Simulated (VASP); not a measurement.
Here is a VASP 6.6.1 calculation.

Contents of INCAR:

```
SYSTEM = HfN
ALGO     = Normal         ! electronic algorithm
EDIFF    = 1E-6           ! SCF threshold, eV
ENCUT    = 600            ! plane-wave cutoff, eV
GGA      = PE             ! functional
GGA_COMPAT= .False.      
ISIF     = 2              ! what is computed and relaxed
ISMEAR   = 0              ! smearing method
LASPH    = .True.         ! aspherical terms in the spheres
LCHARG   = .True.         ! write CHGCAR
LELF     = .True.         ! ELF
LREAL    = .False.        ! projectors in reciprocal space
LVHAR    = .True.       
LWAVE    = .False.        ! write WAVECAR
NBANDS   = 14             ! bands
NELM     = 120            ! most SCF steps
PREC     = Accurate       ! precision mode
SIGMA    = 0.1            ! smearing width, eV
```

Contents of KPOINTS:

```
k-points
0
Gamma
  16 16 16
  0 0 0
```

The input POSCAR:

```
HfN
1.0
    0.0000000000      2.2738954817      2.2738954817
    2.2738954817      0.0000000000      2.2738954817
    2.2738954817      2.2738954817      0.0000000000
Hf N
1 1
Direct
    0.0000000000      0.0000000000      0.0000000000
    0.5000000000      0.5000000000      0.5000000000
```

Potentials or basis: VASP PAW PBE potentials, release 64 (Hf_pv, N).

The run is started by

```console
$ cat potpaw_PBE.64/Hf_pv/POTCAR potpaw_PBE.64/N/POTCAR > POTCAR
$ mpirun -np 1 vasp_std > vasp.out
```

(1) Predict the band gap on the k mesh.

(2) Estimate the pressure.

## Answers

(1) zero (an odd number of electrons rules out a gap without spin polarisation).

(2) -2.5 GPa.

Caveat: spin-orbit coupling is left out, which moves the levels of the heavy elements; an odd number of electrons without spin polarisation forces a metal; a magnetic or distorted state may lie lower.

Time and hardware: the PBE single point behind this (2 atoms in its input) took 58 s (wall time) on one MPI rank of Intel Xeon 8481C. The host was shared with other jobs, which can slow a run.
